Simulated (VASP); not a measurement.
# Cl (Pm-3m) in VASP: a series of runs, part 2 of 3

VASP 6.6.1. The steps go on from the part before.

## 3. Electric field gradients, PBE

This run uses another cell than the first one, of 23.40 Å³/atom.

INCAR reads:

```
SYSTEM = Cl
PREC     = Accurate       ! precision mode
ENCUT    = 520            ! plane-wave cutoff, eV
EDIFF    = 1E-8           ! SCF threshold, eV
ISMEAR   = -1             ! smearing method
SIGMA    = 0.05           ! smearing width, eV
LREAL    = .FALSE.        ! projectors in reciprocal space
LASPH    = .TRUE.         ! aspherical terms in the spheres
NELM     = 80             ! most SCF steps
ALGO     = Normal         ! electronic algorithm
ISIF     = 2              ! what is computed and relaxed
LWAVE    = .FALSE.        ! write WAVECAR
LCHARG   = .FALSE.        ! write CHGCAR
GGA      = PE             ! functional
LEFG     = .TRUE.       
NBANDS   = 10             ! bands
```

KPOINTS reads:

```
regular mesh
0
G
  18 18 18
  0 0 0
```

POSCAR reads:

```
Cl
1.0
    2.8604578128      0.0000000000      0.0000000000
    0.0000000000      2.8604578128      0.0000000000
    0.0000000000      0.0000000000      2.8604578128
Cl
1
Direct
    0.0000000000      0.0000000000      0.0000000000
```

Potentials or basis: VASP PAW PBE potentials, release 64 (Cl).

The run is started by

```bash
> cat potpaw_PBE.64/Cl/POTCAR > POTCAR
> mpirun -np 1 vasp_std > vasp.out
```

OUTCAR:

```text
SYSTEM = Cl
   PREC = Accurate
   ENCUT = 520
   EDIFF = 1E-8
   ISMEAR = -1
   LREAL = .FALSE.
   LASPH = .TRUE.
   NELM = 80
   ISIF = 2
   GGA = PE

 ion  position               nearest neighbor table
   1  0.000  0.000  0.000-

  LATTYP: Found a simple cubic cell.
 ALAT       =     2.8604578128

  Lattice vectors:

 A1 = (   2.8604578128,   0.0000000000,   0.0000000000)
 A2 = (   0.0000000000,   2.8604578128,   0.0000000000)
 A3 = (   0.0000000000,   0.0000000000,   2.8604578128)

[... 516 lines left out ...]
    total drift:                               -0.000000      0.000000      0.000000

  FREE ENERGIE OF THE ION-ELECTRON SYSTEM (eV)
  ---------------------------------------------------
  free  energy   TOTEN  =        -1.1782135794 eV

  energy  without entropy=       -1.1673862095  energy(sigma->0) =       -1.17279989

 Electric field gradients (V/A^2)
---------------------------------------------------------------------
 ion       V_xx      V_yy      V_zz      V_xy      V_xz      V_yz
---------------------------------------------------------------------
   1       0.000     0.000    -0.000    -0.000     0.000     0.000
---------------------------------------------------------------------

 Electric field gradients after diagonalization (V/A^2)
 (convention: |V_zz| > |V_xx| > |V_yy|)
----------------------------------------------------------------------
 ion       V_xx      V_yy      V_zz     asymmetry (V_yy - V_xx)/ V_zz
----------------------------------------------------------------------
   1       0.000     0.000    -0.000       0.194
----------------------------------------------------------------------

           NMR quadrupolar parameters

 Cq : quadrupolar parameter    Cq=e*Q*V_zz/h
 eta: asymmetry parameters     (V_yy - V_xx)/ V_zz
 Q  : nuclear electric quadrupole moment in mb (millibarn)
----------------------------------------------------------------------
 ion       Cq(MHz)       eta       Q (mb)
----------------------------------------------------------------------
   1      -0.000       0.194       1.000
----------------------------------------------------------------------
```

stdout:

```text
POSCAR found type information on POSCAR Cl
 POSCAR found :  1 types and       1 ions
 scaLAPACK will be used
 LDA part: xc-table for (Slater+PW92), standard interpolation
 POSCAR, INCAR and KPOINTS ok, starting setup
 FFT: planning ... GRIDC
 FFT: planning ... GRID_SOFT
 FFT: planning ... GRID
 WAVECAR not read
 entering main loop
ion   1
```

Wall time 34 s (1 thread of Intel Xeon 8481C, shared host); peak memory 0.16 GiB.

Results:

```yaml
Free_energy: -1.1782 eV
Pressure: -0.1 GPa
Band_gap_on_the_k_mesh: zero (an odd number of electrons rules out a gap without spin polarisation)
Largest_electric_field_gradient_by_atom: under 0.05 V/Å² on every atom
```

Levels at points of the mesh, in eV from the Fermi level:
| k point | band 2 | band 3 | band 4 | band 5 | band 6 | band 7 |
| --- | --- | --- | --- | --- | --- | --- |
| (0.00, 0.00, 0.00) | -0.13 | -0.13 | -0.13 | 8.21 | 10.28 | 10.28 |
| (0.50, 0.00, 0.00) | -5.00 | 0.47 | 0.47 | 11.71 | 11.81 | 13.28 |
| (0.50, 0.50, 0.00) | -3.87 | -3.87 | 1.00 | 6.61 | 13.58 | 16.56 |
| (0.50, 0.50, 0.50) | -2.95 | -2.95 | -2.95 | 9.04 | 9.04 | 9.04 |

Caveat: an odd number of electrons without spin polarisation forces a metal; a magnetic or distorted state may lie lower.

## 4. Electric field gradients, PBE (22.23 Å³/atom)

This run uses another cell than the first one, of 22.23 Å³/atom.

INCAR reads:

```
  PREC = Accurate
  ENCUT = 520
  EDIFF = 1E-8
  ISMEAR = -1
  SIGMA = 0.05
  LREAL = False
  LASPH = True
  NELM = 60
  ALGO = Normal
  ISIF = 2
  LWAVE = False
  LCHARG = False
  GGA = PE
  LEFG = True
  NBANDS = 10
```

KPOINTS reads:

```
regular mesh
0
Gamma
  18 18 18
```

POSCAR reads:

```
Cl
1.0
    2.8119661091      0.0000000000      0.0000000000
    0.0000000000      2.8119661091      0.0000000000
    0.0000000000      0.0000000000      2.8119661091
Cl
1
Direct
    0.0000000000      0.0000000000      0.0000000000
```

Potentials or basis: VASP PAW PBE potentials, release 64 (Cl).

The run is started by

```bash
> cat potpaw_PBE.64/Cl/POTCAR > POTCAR
> mpirun -np 1 vasp_std > vasp.out
```

OUTCAR:

```text
PREC = Accurate
   ENCUT = 520
   EDIFF = 1E-8
   ISMEAR = -1
   LREAL = False
   LASPH = True
   NELM = 60
   ISIF = 2
   GGA = PE

 ion  position               nearest neighbor table
   1  0.000  0.000  0.000-

  LATTYP: Found a simple cubic cell.
 ALAT       =     2.8119661091

  Lattice vectors:

 A1 = (   2.8119661091,   0.0000000000,   0.0000000000)
 A2 = (   0.0000000000,   2.8119661091,   0.0000000000)
 A3 = (   0.0000000000,   0.0000000000,   2.8119661091)

Analysis of symmetry for initial positions (statically):
=====================================================================
 Subroutine PRICEL returns:
 Original cell was already a primitive cell.

 Routine SETGRP: Setting up the symmetry group for a
 simple cubic supercell.

 Subroutine GETGRP returns: Found 48 space group operations
 (whereof 48 operations were pure point group operations)
 out of a pool of 48 trial point group operations.

The static configuration has the point symmetry O_h .

Analysis of symmetry for dynamics (positions and initial velocities):
=====================================================================
 Subroutine PRICEL returns:
 Original cell was already a primitive cell.

 Routine SETGRP: Setting up the symmetry group for a
 simple cubic supercell.

 Subroutine GETGRP returns: Found 48 space group operations
 (whereof 48 operations were pure point group operations)
 out of a pool of 48 trial point group operations.

The dynamic configuration has the point symmetry O_h .

 Subroutine INISYM returns: Found 48 space group operations
 (whereof 48 operations are pure point group operations),
 and found     1 'primitive' translations

----------------------------------------------------------------------------------------

                                     Primitive cell

  volume of cell :      22.2346

  direct lattice vectors                    reciprocal lattice vectors
     2.811966109  0.000000000  0.000000000     0.355623063  0.000000000  0.000000000
     0.000000000  2.811966109  0.000000000     0.000000000  0.355623063  0.000000000
     0.000000000  0.000000000  2.811966109     0.000000000  0.000000000  0.355623063

  length of vectors
     2.811966109  2.811966109  2.811966109     0.355623063  0.355623063  0.355623063

  position of ions in fractional coordinates (direct lattice)
     0.000000000  0.000000000  0.000000000

  ion indices of the primitive-cell ions
   primitive index   ion index
                 1           1

----------------------------------------------------------------------------------------

 KPOINTS: regular mesh

Automatic generation of k-mesh.
 Grid dimensions read from file:
 generate k-points for:   18   18   18

 Generating k-lattice:

[... 68 lines left out ...]
   ISYM   =      2    0-nonsym 1-usesym 2-fastsym
   POTIM  = 0.5000    time-step for ionic-motion
   TEBEG  =    0.0;   TEEND  =   0.0 temperature during run
   PSTRESS=    0.0 pullay stress
   NELECT =       7.0000    total number of electrons
   NUPDOWN=      -1.0000    fix difference up-down
   EMIN   =  10.00;   EMAX   =-10.00  energy-range for DOS
   EFERMI =   0.00;   METHOD = LEGACY
   ISMEAR =    -1;   SIGMA  =   0.05  broadening in eV -4-tet -1-fermi 0-gaus
   EFERMI_NEDOS =   21; number of points for ismear=-14 and -15
   IALGO  =     38    algorithm
   IMIX   =      4    mixing-type and parameters
     AMIX     =   0.40;   BMIX     =  1.00
     AMIX_MAG =   1.60;   BMIX_MAG =  1.00
  volume/ion in A,a.u.               =      22.23       150.05
  Fermi-wavevector in a.u.,A,eV,Ry     =   1.113689  2.104568 16.875362  1.240304
  Thomas-Fermi vector in A             =   2.250277
   LORBIT       =      0    0 simple, 1 ext, 2 COOP (PROOUT), +10 PAW based schemes
   GGA     = PE    functional components
   LHFCALC =     F    Hartree Fock is set to
   AEXX    =    0.0000 exact exchange contribution
   IVDW    =     0    specifies the selected vdW correction
   LEPSILON=     F    determine dielectric tensor
   LRPA    =     F    only Hartree local field effects (RPA)
 non-spin polarized calculation
  energy-cutoff  :      520.00
  volume of cell :       22.23
 maximum number of plane-waves:       624
 NGX is ok and might be reduce to    24
   NGX = 11   NGY = 11   NGZ = 11

 number of electron       7.0000000 magnetization

 Free energy of the ion-electron system (eV)
  ---------------------------------------------------
  ext. energy  EPLUGINS =         0.00000000
  ---------------------------------------------------
  free energy    TOTEN  =        -1.17136411 eV

  energy without entropy =       -1.16153604  energy(sigma->0) =       -1.16645007

 E-fermi :   1.9790     XC(G=0):  -9.1383

 val. band max:        1.9787237775   @ k =   0.1111   0.1111   0.0000
 cond. band min:       1.9910937428   @ k =   0.1667   0.0000   0.0000
 fundamental gap:      0.0123699653
 Fermi energy:         1.9790033576

 k-point     1 :       0.0000    0.0000    0.0000
  band No.  band energies     occupation
      1     -14.1250      2.00000
      2       1.8387      1.88594
      3       1.8387      1.88594
      4       1.8387      1.88594
      5      10.3459      0.00000
      6      12.0826      0.00000
      7      12.0826      0.00000
      8      22.9307      0.00000
      9      22.9307      0.00000
     10      22.9307      0.00000
[... 287 lines left out ...]
 k-point    24 :       0.3333    0.1111    0.0000
  band No.  band energies     occupation
      1     -13.1478      2.00000
      2      -2.2366      2.00000
      3       1.5598      1.99954
      4       2.3843      0.00060
      5      12.7182      0.00000
      6      13.7778      0.00000
      7      15.5813      0.00000
      8      18.2661      0.00000
      9      18.4260      0.00000
     10      22.4787      0.00000

 [... further k-points ...]

------------------------ aborting loop because EDIFF is reached ----------------------------------------

  FORCE on cell =-STRESS in cart. coord.  units (eV):
  Direction    XX          YY          ZZ          XY          YZ          ZX
  --------------------------------------------------------------------------------------
  -------------------------------------------------------------------------------------
  Total        0.2664413      0.2664413      0.2664413     -0.0000000     -0.0000000     -0.0000000
  in kB       19.1991473     19.1991473     19.1991473     -0.0000000     -0.0000000     -0.0000000
  external PRESSURE =      19.1991473 kB  Pullay stress =       0.0000000 kB

 VOLUME and BASIS-vectors are now :
 -----------------------------------------------------------------------------
  energy-cutoff  :      520.00
  volume of cell :       22.23
      direct lattice vectors                 reciprocal lattice vectors
     2.811966109  0.000000000  0.000000000     0.355623063  0.000000000  0.000000000
     0.000000000  2.811966109  0.000000000     0.000000000  0.355623063  0.000000000
     0.000000000  0.000000000  2.811966109     0.000000000  0.000000000  0.355623063

 POSITION                                       TOTAL-FORCE (eV/Angst)
 -----------------------------------------------------------------------------------
      0.00000      0.00000      0.00000         0.000000      0.000000      0.000000
 -----------------------------------------------------------------------------------
    total drift:                               -0.000000      0.000000      0.000000

  FREE ENERGIE OF THE ION-ELECTRON SYSTEM (eV)
  ---------------------------------------------------
  free  energy   TOTEN  =        -1.1713641066 eV

  energy  without entropy=       -1.1615360354  energy(sigma->0) =       -1.16645007

 Electric field gradients (V/A^2)
---------------------------------------------------------------------
 ion       V_xx      V_yy      V_zz      V_xy      V_xz      V_yz
---------------------------------------------------------------------
   1      -0.000     0.000    -0.000    -0.000    -0.000    -0.000
---------------------------------------------------------------------

 Electric field gradients after diagonalization (V/A^2)
 (convention: |V_zz| > |V_xx| > |V_yy|)
----------------------------------------------------------------------
 ion       V_xx      V_yy      V_zz     asymmetry (V_yy - V_xx)/ V_zz
----------------------------------------------------------------------
   1       0.000    -0.000    -0.000       0.203
----------------------------------------------------------------------

           NMR quadrupolar parameters

 Cq : quadrupolar parameter    Cq=e*Q*V_zz/h
 eta: asymmetry parameters     (V_yy - V_xx)/ V_zz
 Q  : nuclear electric quadrupole moment in mb (millibarn)
----------------------------------------------------------------------
 ion       Cq(MHz)       eta       Q (mb)
----------------------------------------------------------------------
   1      -0.000       0.203       1.000
----------------------------------------------------------------------
```

OSZICAR:

```text
N       E                     dE             d eps       ncg     rms          rms(c)
DAV:   1     0.199465898526E+02    0.19947E+02   -0.29771E+03  4418   0.530E+02
DAV:   2    -0.461036325606E+00   -0.20408E+02   -0.19896E+02  5834   0.102E+02
DAV:   3    -0.116583971540E+01   -0.70480E+00   -0.68795E+00  5332   0.171E+01
DAV:   4    -0.116872182221E+01   -0.28821E-02   -0.28804E-02  5520   0.132E+00
DAV:   5    -0.116873375382E+01   -0.11932E-04   -0.11931E-04  5308   0.757E-02    0.561E+00
DAV:   6    -0.117015869783E+01   -0.14249E-02   -0.37610E-04  5180   0.141E-01    0.340E+00
DAV:   7    -0.117132205887E+01   -0.11634E-02   -0.92476E-04  4744   0.222E-01    0.335E-02
DAV:   8    -0.117135285573E+01   -0.30797E-04   -0.32154E-05  5048   0.375E-02    0.109E-02
DAV:   9    -0.117136296383E+01   -0.10108E-04   -0.77263E-06  4742   0.179E-02    0.374E-03
DAV:  10    -0.117136397619E+01   -0.10124E-05   -0.20457E-06  4898   0.841E-03    0.790E-04
DAV:  11    -0.117136410792E+01   -0.13173E-06   -0.10260E-07  4866   0.200E-03    0.459E-04
DAV:  12    -0.117136410662E+01    0.13047E-08   -0.17968E-08  4782   0.870E-04
   1 F= -.11713641E+01 E0= -.11664501E+01  d E =-.982807E-02
```

Wall time 29 s (1 thread of Intel Xeon 8481C, shared host); peak memory 0.16 GiB.

What came out:

* Free energy: -1.1714 eV
* Pressure: 1.9 GPa
* Band gap on the k mesh: zero (an odd number of electrons rules out a gap without spin polarisation)
* Largest electric field gradient by atom: under 0.05 V/Å² on every atom

Levels at points of the mesh, in eV from the Fermi level:
| k point | band 1 | band 2 | band 3 | band 4 | band 5 | band 6 | band 7 | band 8 | band 9 |
| --- | --- | --- | --- | --- | --- | --- | --- | --- | --- |
| (0.00, 0.00, 0.00) | -16.10 | -0.14 | -0.14 | -0.14 | 8.37 | 10.10 | 10.10 | 20.95 | 20.95 |
| (0.50, 0.00, 0.00) | -14.88 | -5.41 | 0.52 | 0.52 | 11.69 | 11.90 | 13.48 | 15.19 | 15.19 |
| (0.50, 0.50, 0.00) | -13.74 | -4.19 | -4.19 | 1.10 | 6.30 | 13.68 | 16.64 | 16.64 | 18.69 |
| (0.50, 0.50, 0.50) | -12.65 | -3.18 | -3.18 | -3.18 | 8.82 | 8.82 | 8.82 | 14.29 | 25.06 |

Caveat: an odd number of electrons without spin polarisation forces a metal; a magnetic or distorted state may lie lower.

[end of part 2 of 3]

The gap in the log of VASP goes by the Fermi energy; the results here count the filled bands.